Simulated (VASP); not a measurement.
# SmNb (P4/nmm) in VASP: a series of runs

Runs on SmNb. Level: PBE. Tasks: single point.

All numbers are computed with VASP 6.6.1; they aren't measurements. Logs are shortened: lines on timing, memory, paths and dates and some standing lists are left out, and cuts for length are marked.

## 1. The cell of the first run

It takes space group P4/nmm (No. 129, tetragonal). The conventional cell has a = 3.517 Å, b = 3.517 Å, c = 8.250 Å, α = 90.00°, β = 90.00°, γ = 90.00°. Sm (site symmetry 4mm) has 5 Nb at 3.21 to 3.33 Å and 8 Sm at 3.52 to 3.81 Å within 4.2 Å. Nb (site symmetry 4mm) has 8 Nb at 2.81 to 3.52 Å and 5 Sm at 3.21 to 3.33 Å within 3.7 Å.

## 2. Single point, PBE

INCAR

```
PREC = Accurate
ENCUT = 500
EDIFF = 1E-6
ISMEAR = 0
SIGMA = 0.1
LREAL = False
LASPH = True
NELM = 200
ALGO = Normal
ISIF = 2
LWAVE = False
LCHARG = True
GGA = PE
LELF = True
LVHAR = True
NBANDS = 32
GGA_COMPAT = False
LMAXMIX = 6
```

KPOINTS

```
Automatic mesh
0
Gamma
  10 10 6
```

POSCAR

```
SmNb
1.0
    3.5169544761      0.0000000000      0.0000000000
    0.0000000000      3.5169544761      0.0000000000
    0.0000000000      0.0000000000      8.2497864925
Sm Nb
2 2
Direct
    0.5000000000      0.0000000000      0.8253074662
    0.0000000000      0.5000000000      0.1746925338
    0.5000000000      0.0000000000      0.4212268840
    0.0000000000      0.5000000000      0.5787731160
```

Potentials or basis: VASP PAW PBE potentials, release 64 (Sm_3, Nb_sv), 4f in core.

Command:

```
$ cat potpaw_PBE.64/Sm_3/POTCAR potpaw_PBE.64/Nb_sv/POTCAR > POTCAR
$ mpirun -np 1 vasp_std > vasp.out
```

OUTCAR:

```text
PREC = Accurate
   ENCUT = 500
   EDIFF = 1E-6
   ISMEAR = 0
   LREAL = False
   LASPH = True
   NELM = 200
   ISIF = 2
   GGA = PE

 ion  position               nearest neighbor table
   1  0.500  0.000  0.825-   4 3.21   4 3.21   4 3.21   4 3.21   3 3.33   2 3.81   2 3.81   2 3.81
                             2 3.81
   2  0.000  0.500  0.175-   3 3.21   3 3.21   3 3.21   3 3.21   4 3.33   1 3.81   1 3.81   1 3.81
                             1 3.81
   3  0.500  0.000  0.421-   4 2.81   4 2.81   4 2.81   4 2.81   2 3.21   2 3.21   2 3.21   2 3.21
                             1 3.33
   4  0.000  0.500  0.579-   3 2.81   3 2.81   3 2.81   3 2.81   1 3.21   1 3.21   1 3.21   1 3.21
                             2 3.33

  LATTYP: Found a simple tetragonal cell.
 ALAT       =     3.5169544761
 C/A-ratio  =     2.3457188737

  Lattice vectors:

 A1 = (   3.5169544761,   0.0000000000,   0.0000000000)
 A2 = (   0.0000000000,   3.5169544761,   0.0000000000)
 A3 = (   0.0000000000,   0.0000000000,   8.2497864925)

Analysis of symmetry for initial positions (statically):
=====================================================================
 Subroutine PRICEL returns:
 Original cell was already a primitive cell.

 Routine SETGRP: Setting up the symmetry group for a
 simple tetragonal supercell.

 Subroutine GETGRP returns: Found 16 space group operations
 (whereof  8 operations were pure point group operations)
 out of a pool of 16 trial point group operations.

The static configuration has the point symmetry D_2d.
 The point group associated with its full space group is D_4h.

Analysis of symmetry for dynamics (positions and initial velocities):
=====================================================================
 Subroutine PRICEL returns:
 Original cell was already a primitive cell.

 Routine SETGRP: Setting up the symmetry group for a
 simple tetragonal supercell.

 Subroutine GETGRP returns: Found 16 space group operations
 (whereof  8 operations were pure point group operations)
 out of a pool of 16 trial point group operations.

The dynamic configuration has the point symmetry D_2d.
 The point group associated with its full space group is D_4h.

 Subroutine INISYM returns: Found 16 space group operations
 (whereof  8 operations are pure point group operations),
 and found     1 'primitive' translations

[... 90 lines left out ...]
   ISTART =      0    job   : 0-new  1-cont  2-samecut
   ICHARG =      2    charge: 1-file 2-atom 10-const
   ISPIN  =      1    spin polarized calculation?
   LNONCOLLINEAR =      F non collinear calculations
   LSORBIT =      F    spin-orbit coupling
   LASPH  =      T    aspherical Exc in radial PAW
   ENCUT  =  500.0 eV  36.75 Ry    6.06 a.u.   6.41  6.41 15.04*2*pi/ulx,y,z
   NELM   =    200;   NELMIN=  2; NELMDL= -5     # of ELM steps
   EDIFF  = 0.1E-05   stopping-criterion for ELM
   LREAL  =      F    real-space projection
   EDIFFG = 0.1E-04   stopping-criterion for IOM
   NSW    =      0    number of steps for IOM
   IBRION =     -1    ionic relax: 0-MD 1-quasi-New 2-CG
   NFREE  =      0    steps in history (QN), initial steepest desc. (CG)
   ISIF   =      2    stress and relaxation
   ISYM   =      2    0-nonsym 1-usesym 2-fastsym
   POTIM  = 0.5000    time-step for ionic-motion
   TEBEG  =    0.0;   TEEND  =   0.0 temperature during run
   PSTRESS=    0.0 pullay stress
   NELECT =      48.0000    total number of electrons
   NUPDOWN=      -1.0000    fix difference up-down
   EMIN   =  10.00;   EMAX   =-10.00  energy-range for DOS
   EFERMI =   0.00;   METHOD = LEGACY
   ISMEAR =     0;   SIGMA  =   0.10  broadening in eV -4-tet -1-fermi 0-gaus
   EFERMI_NEDOS =   21; number of points for ismear=-14 and -15
   IALGO  =     38    algorithm
   IMIX   =      4    mixing-type and parameters
     AMIX     =   0.40;   BMIX     =  1.00
     AMIX_MAG =   1.60;   BMIX_MAG =  1.00
  volume/ion in A,a.u.               =      25.51       172.15
  Fermi-wavevector in a.u.,A,eV,Ry     =   1.273200  2.405998 22.055552  1.621037
  Thomas-Fermi vector in A             =   2.406036
   LORBIT       =      0    0 simple, 1 ext, 2 COOP (PROOUT), +10 PAW based schemes
   GGA     = PE    functional components
   LHFCALC =     F    Hartree Fock is set to
   AEXX    =    0.0000 exact exchange contribution
   IVDW    =     0    specifies the selected vdW correction
   LEPSILON=     F    determine dielectric tensor
   LRPA    =     F    only Hartree local field effects (RPA)
 non-spin polarized calculation
 Gauss-broadening in eV      SIGMA  =   0.10
  energy-cutoff  :      500.00
  volume of cell :      102.04
 maximum number of plane-waves:      2623
 NGX is ok and might be reduce to    28

 number of electron      48.0000003 magnetization

 Free energy of the ion-electron system (eV)
  ---------------------------------------------------
  ext. energy  EPLUGINS =         0.00000000
  ---------------------------------------------------
  free energy    TOTEN  =       -28.94667937 eV

  energy without entropy =      -28.91984192  energy(sigma->0) =      -28.93326065

 E-fermi :   6.0490     XC(G=0): -10.7956

 val. band max:        6.0483834375   @ k =   0.4000   0.3000   0.1667
 cond. band min:       6.0577979555   @ k =   0.1000   0.1000   0.1667
 fundamental gap:      0.0094145180
 Fermi energy:         6.0489725716

 k-point     1 :       0.0000    0.0000    0.0000
  band No.  band energies     occupation
      1     -48.4795      2.00000
      2     -48.2248      2.00000
      3     -34.7757      2.00000
      4     -34.7421      2.00000
      5     -24.6873      2.00000
      6     -24.6873      2.00000
[... 829 lines left out ...]
     31       8.3613      0.00000
     32       8.9014      0.00000

 [... further k-points ...]
[... 5 lines left out ...]
  --------------------------------------------------------------------------------------
  -------------------------------------------------------------------------------------
  Total        0.0833404      0.0833404      0.1405161      0.0000000      0.0000000      0.0000000
  in kB        1.3085484      1.3085484      2.2062785      0.0000000      0.0000000      0.0000000
  external PRESSURE =       1.6077918 kB  Pullay stress =       0.0000000 kB

 VOLUME and BASIS-vectors are now :
 -----------------------------------------------------------------------------
  energy-cutoff  :      500.00
  volume of cell :      102.04
      direct lattice vectors                 reciprocal lattice vectors
     3.516954476  0.000000000  0.000000000     0.284336919  0.000000000  0.000000000
     0.000000000  3.516954476  0.000000000     0.000000000  0.284336919  0.000000000
     0.000000000  0.000000000  8.249786493     0.000000000  0.000000000  0.121215258

 POSITION                                       TOTAL-FORCE (eV/Angst)
 -----------------------------------------------------------------------------------
      1.75848      0.00000      6.80861         0.000000     -0.000000      0.001696
      0.00000      1.75848      1.44118         0.000000      0.000000     -0.001696
      1.75848      0.00000      3.47503         0.000000      0.000000      0.026983
      0.00000      1.75848      4.77475        -0.000000     -0.000000     -0.026983
 -----------------------------------------------------------------------------------
    total drift:                                0.000000      0.000000      0.000000

  FREE ENERGIE OF THE ION-ELECTRON SYSTEM (eV)
  ---------------------------------------------------
  free  energy   TOTEN  =       -28.9466793669 eV

  energy  without entropy=      -28.9198419249  energy(sigma->0) =      -28.93326065
```

stdout:

```text
POSCAR found type information on POSCAR SmNb
 POSCAR found :  2 types and       4 ions
 scaLAPACK will be used
 LDA part: xc-table for (Slater+PW92), standard interpolation
 POSCAR, INCAR and KPOINTS ok, starting setup
 FFT: planning ... GRIDC
 FFT: planning ... GRID_SOFT
 FFT: planning ... GRID
 WAVECAR not read
 entering main loop
```

Run time: 4.5 min. Hardware: 1 thread of AMD EPYC 7R13 (Zen 3), shared host; peak memory 0.33 GiB.

Results:

| Item | Value |
| --- | --- |
| Free energy | -28.9467 eV |
| Pressure | 0.2 GPa |
| Largest force | 0.027 eV/Å |
| Band gap on the k mesh | zero (bands 24 and 25 overlap by 1.18 eV) |

Forces on the atoms (eV/Å):
```
Sm   0.000  0.000  0.002
Sm   0.000  0.000 -0.002
Nb   0.000  0.000  0.027
Nb   0.000  0.000 -0.027
```

Caveat: spin-orbit coupling is left out, which moves the levels of the heavy elements; the 4f electrons are frozen in the core, so they carry no moment and show no levels. Spin polarisation is off, so any magnetic state and its effect on volume and gap are missing.

## 3. Single point, PBE

INCAR

```
SYSTEM = SmNb
  PREC = Accurate
  ENCUT = 500
  EDIFF = 1E-6
  ISMEAR = 0
  SIGMA = 0.1
  LREAL = .FALSE.
  LASPH = .TRUE.
  NELM = 200
  ALGO = Normal
  ISIF = 2
  LWAVE = .FALSE.
  LCHARG = .FALSE.
  GGA = PE
  NBANDS = 32
  GGA_COMPAT = .FALSE.
  LMAXMIX = 6
```

KPOINTS

```
Automatic mesh
0
G
  10 10 6
  0 0 0
```

POSCAR

```
SmNb
1.0
    3.5169544761      0.0000000000      0.0000000000
    0.0000000000      3.5169544761      0.0000000000
    0.0000000000      0.0000000000      8.2497864925
Sm Nb
2 2
Direct
    0.5000000000      0.0000000000      0.8253256243
    0.0000000000      0.5000000000      0.1746743757
    0.5000000000      0.0000000000      0.4212303193
    0.0000000000      0.5000000000      0.5787696807
```

Potentials or basis: VASP PAW PBE potentials, release 64 (Sm_3, Nb_sv), 4f in core.

Command:

```
$ cat potpaw_PBE.64/Sm_3/POTCAR potpaw_PBE.64/Nb_sv/POTCAR > POTCAR
$ mpirun -np 1 vasp_std > vasp.out
```

Wall time 4.4 min (1 thread of AMD EPYC 7R13 (Zen 3), shared host); peak memory 0.32 GiB.

Results (log left out):

```
Free energy            : -28.9467 eV
Pressure               : 0.2 GPa
Largest force          : 0.027 eV/Å
Band gap on the k mesh : zero (bands 24 and 25 overlap by 1.18 eV)
```

Forces in eV/Å, atoms in the order of the input:
```
Sm   0.000  0.000  0.001
Sm   0.000  0.000 -0.001
Nb   0.000  0.000  0.027
Nb   0.000  0.000 -0.027
```

Stress tensor (GPa, compression positive):
```
0.13 0.00 0.00
0.00 0.13 0.00
0.00 0.00 0.22
```

Levels at points of the mesh, in eV from the Fermi level:
| k point | band 20 | band 21 | band 22 | band 23 | band 24 | band 25 | band 26 | band 27 | band 28 | band 29 |
| --- | --- | --- | --- | --- | --- | --- | --- | --- | --- | --- |
| (0.00, 0.00, 0.00) | -2.47 | -2.15 | -0.44 | -0.14 | -0.08 | 0.69 | 0.69 | 0.99 | 0.99 | 1.31 |
| (0.50, 0.00, 0.00) | -1.82 | -1.09 | -1.09 | -0.23 | -0.23 | 0.19 | 0.19 | 1.98 | 1.98 | 1.98 |
| (0.50, 0.50, 0.00) | -1.01 | -1.01 | -1.01 | -0.93 | -0.93 | -0.23 | -0.23 | 2.53 | 2.53 | 2.74 |
| (0.00, 0.00, 0.50) | -2.19 | -2.03 | -1.01 | -0.08 | 0.71 | 0.71 | 0.76 | 0.79 | 0.79 | 1.55 |
| (0.50, 0.00, 0.50) | -2.06 | -1.04 | -1.04 | -0.17 | -0.17 | 0.54 | 0.54 | 1.45 | 1.45 | 1.64 |
| (0.50, 0.50, 0.50) | -1.62 | -1.59 | -1.59 | -0.63 | -0.63 | 0.76 | 0.76 | 1.46 | 1.46 | 2.19 |

Caveat: spin-orbit coupling is left out, which moves the levels of the heavy elements; the 4f electrons are frozen in the core, so they carry no moment and show no levels.

## 4. Single point, PBE (26.28 Å³/atom)

This run uses another cell than the first one, of 26.28 Å³/atom.

INCAR

```
SYSTEM = SmNb
PREC = Accurate
ENCUT = 500
EDIFF = 1E-6
ISMEAR = 0
SIGMA = 0.1
LREAL = .False.
LASPH = .True.
NELM = 200
ALGO = Normal
ISIF = 2
LWAVE = .False.
LCHARG = .False.
GGA = PE
NBANDS = 32
GGA_COMPAT = .False.
LMAXMIX = 6
```

KPOINTS

```
regular mesh
0
Gamma
  10 10 6
  0 0 0
```

POSCAR

```
SmNb
1.0
    3.5418198754      0.0000000000      0.0000000000
    0.0000000000      3.5418198754      0.0000000000
    0.0000000000      0.0000000000      8.3783883345
Sm Nb
2 2
Direct
    0.5000000000      0.0000000000      0.8209089576
    0.0000000000      0.5000000000      0.1790910424
    0.5000000000      0.0000000000      0.4229766907
    0.0000000000      0.5000000000      0.5770233093
```

Command:

```
$ cat potpaw_PBE.64/Sm_3/POTCAR potpaw_PBE.64/Nb_sv/POTCAR > POTCAR
$ mpirun -np 1 vasp_std > vasp.out
```

It took 4.6 min on 1 thread of AMD EPYC 7R13 (Zen 3), shared host; peak memory 0.34 GiB.

Results (log left out):

- Free energy: -28.9380 eV
- Pressure: -1.2 GPa
- Largest force: 0.026 eV/Å
- Band gap on the k mesh: zero (bands 24 and 25 overlap by 1.16 eV)

Forces in eV/Å, atoms in the order of the input:
```
Sm   0.000  0.000  0.006
Sm   0.000  0.000 -0.006
Nb   0.000  0.000  0.026
Nb   0.000  0.000 -0.026
```

Stress tensor (GPa, compression positive):
```
-1.26  0.00  0.00
 0.00 -1.26  0.00
 0.00  0.00 -1.17
```

Levels at points of the mesh, in eV from the Fermi level:
```csv
k point,band 20,band 21,band 22,band 23,band 24,band 25,band 26,band 27,band 28,band 29
"(0.00, 0.00, 0.00)",-2.49,-2.15,-0.44,-0.13,-0.06,0.70,0.70,0.92,0.92,1.05
"(0.50, 0.00, 0.00)",-1.84,-1.08,-1.08,-0.20,-0.20,0.13,0.13,1.88,1.88,1.93
"(0.50, 0.50, 0.00)",-1.05,-0.93,-0.93,-0.92,-0.92,-0.22,-0.22,2.42,2.42,2.62
"(0.00, 0.00, 0.50)",-2.14,-1.99,-0.93,-0.13,0.70,0.71,0.71,0.75,0.75,1.26
"(0.50, 0.00, 0.50)",-2.03,-1.05,-1.05,-0.21,-0.21,0.47,0.47,1.43,1.43,1.64
"(0.50, 0.50, 0.50)",-1.55,-1.54,-1.54,-0.59,-0.59,0.67,0.67,1.42,1.42,2.09
```

Caveat: spin-orbit coupling is left out, which moves the levels of the heavy elements; the 4f electrons are frozen in the core, so they carry no moment and show no levels. Spin polarisation is off, so any magnetic state and its effect on volume and gap are missing.

## 5. Single point, PBE (27.04 Å³/atom)

This run uses another cell than the first one, of 27.04 Å³/atom.

INCAR

```
PREC = Accurate ; ENCUT = 500
EDIFF = 1E-6 ; ISMEAR = 0
SIGMA = 0.1 ; LREAL = False
LASPH = True ; NELM = 200
ALGO = Normal ; ISIF = 2
LWAVE = False ; LCHARG = False
GGA = PE ; NBANDS = 32
GGA_COMPAT = False ; LMAXMIX = 6
```

KPOINTS

```
regular mesh
0
Gamma
  10 10 6
```

POSCAR

```
SmNb
1.0
    3.5588768063      0.0000000000      0.0000000000
    0.0000000000      3.5588768063      0.0000000000
    0.0000000000      0.0000000000      8.5399663277
Sm Nb
2 2
Direct
    0.5000000000      0.0000000000      0.8147893935
    0.0000000000      0.5000000000      0.1852106065
    0.5000000000      0.0000000000      0.4248440857
    0.0000000000      0.5000000000      0.5751559143
```

Command:

```
$ cat potpaw_PBE.64/Sm_3/POTCAR potpaw_PBE.64/Nb_sv/POTCAR > POTCAR
$ mpirun -np 1 vasp_std > vasp.out
```

It took 4.9 min on 1 thread of AMD EPYC 7R13 (Zen 3), shared host; peak memory 0.34 GiB.

Results (log left out):

- Free energy: -28.9059 eV
- Pressure: -2.2 GPa
- Largest force: 0.032 eV/Å
- Band gap on the k mesh: zero (bands 24 and 25 overlap by 1.06 eV)

Forces in eV/Å, atoms in the order of the input:
```
Sm   0.000  0.000  0.017
Sm   0.000  0.000 -0.017
Nb   0.000  0.000  0.032
Nb   0.000  0.000 -0.032
```

Levels at points of the mesh, in eV from the Fermi level:
| k point | band 21 | band 22 | band 23 | band 24 | band 25 | band 26 | band 27 | band 28 |
| --- | --- | --- | --- | --- | --- | --- | --- | --- |
| (0.00, 0.00, 0.00) | -2.14 | -0.47 | -0.17 | 0.03 | 0.70 | 0.70 | 0.75 | 0.87 |
| (0.50, 0.00, 0.00) | -1.08 | -1.08 | -0.17 | -0.17 | 0.08 | 0.08 | 1.82 | 1.82 |
| (0.50, 0.50, 0.00) | -0.94 | -0.94 | -0.82 | -0.82 | -0.19 | -0.19 | 2.35 | 2.35 |
| (0.00, 0.00, 0.50) | -1.95 | -0.85 | -0.17 | 0.63 | 0.72 | 0.72 | 0.73 | 0.73 |
| (0.50, 0.00, 0.50) | -1.05 | -1.05 | -0.22 | -0.22 | 0.40 | 0.40 | 1.44 | 1.44 |
| (0.50, 0.50, 0.50) | -1.46 | -1.46 | -0.55 | -0.55 | 0.60 | 0.60 | 1.45 | 1.45 |

Caveat: spin-orbit coupling is left out, which moves the levels of the heavy elements; the 4f electrons are frozen in the core, so they carry no moment and show no levels. Spin polarisation is off, so any magnetic state and its effect on volume and gap are missing.

## 6. Summary

| cell | gap on the mesh (eV) | pressure (GPa) | largest force (eV/Å) |
| --- | --- | --- | --- |
| a = 3.517, b = 3.517, c = 8.250 Å, 4 atoms, atomic positions A | none | 0.2 | 0.03 |
| a = 3.542, b = 3.542, c = 8.378 Å, 4 atoms, atomic positions B | none | -1.2 | 0.03 |
| a = 3.559, b = 3.559, c = 8.540 Å, 4 atoms, atomic positions C | none | -2.2 | 0.03 |

Alike in all rows: task single point; level PBE; potentials or basis VASP PAW PBE potentials, release 64 (Sm_3, Nb_sv), 4f in core; no spin polarisation; k mesh 10 × 10 × 6; cutoff (eV) 500; smearing gaussian 0.1 eV.

Caveats: spin-orbit coupling is left out, which moves the levels of the heavy elements; the 4f electrons are frozen in the core, so they carry no moment and show no levels.

Absolute energies hang on the potentials; compare differences alone.
